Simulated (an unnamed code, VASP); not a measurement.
HgTe: VASP beside the unnamed code

```
Hg Te
1.0
     3.07158   -3.07158    0.00000
     3.07158    0.00000   -3.07158
     7.00918    7.00918    7.00918
Hg Te
3 3
Direct
  0.33333 0.33333 0.51124
  0.66667 0.66667 0.21910
  0.00000 0.00000 0.80339
  0.66667 0.66667 0.65732
  0.00000 0.00000 0.36517
  0.33333 0.33333 0.07302
```

Alike in both runs: task single point; functional PBE; k mesh 16 × 16 × 6; occupations gaussian, width 0.15 eV; no spin polarisation.

```csv
,VASP,unnamed code
version,VASP 6.6.1,unnamed code
potentials or method,"VASP PAW PBE potentials, release 64 (Hg, Te), cutoff 520 eV","scalar-relativistic, plane waves, PAW"
valence electrons in the cell,54,108
```

```csv
,VASP,unnamed code,unnamed code less VASP
gap on the k mesh at the Fermi level (eV),none,none,-
pressure (GPa),-1.3,-1.4,-0.06
"traceless stress, the component that is largest in VASP (GPa)",-0.46,-0.46,-0.001
rms of the force components (eV/Å),0.151,0.151,0.0000
```

Atom by atom the forces differ by 0.004 eV/Å (rms over components). A gap of «none» marks a metal or a gap that the smearing closes. VASP's potentials hold 54 valence electrons a cell and the unnamed code's 108, so a difference there can come from the potentials and not from the codes.

Spin-orbit coupling is off throughout.

Cost of the runs:

|  | VASP | unnamed code |
| --- | --- | --- |
| wall time | not given | 56 s |
| run on | 1 core | 2 threads |
| processor | Intel Xeon 6975P-C (Granite Rapids) | AMD EPYC 7B13 (Zen 3) |
| launch command | `mpirun -np 1 vasp_std > vasp.out` | `dft run input.yaml --threads 2 --pin off --max-ram 5120MiB --backend cpu --events-out ev --progress --plain --runs-dir out` |

Each time is that of a single run on a host shared with other jobs, which can slow it. A run may also have computed things that aren't shown. The unnamed code was a development build. These times show the scale of the cost.
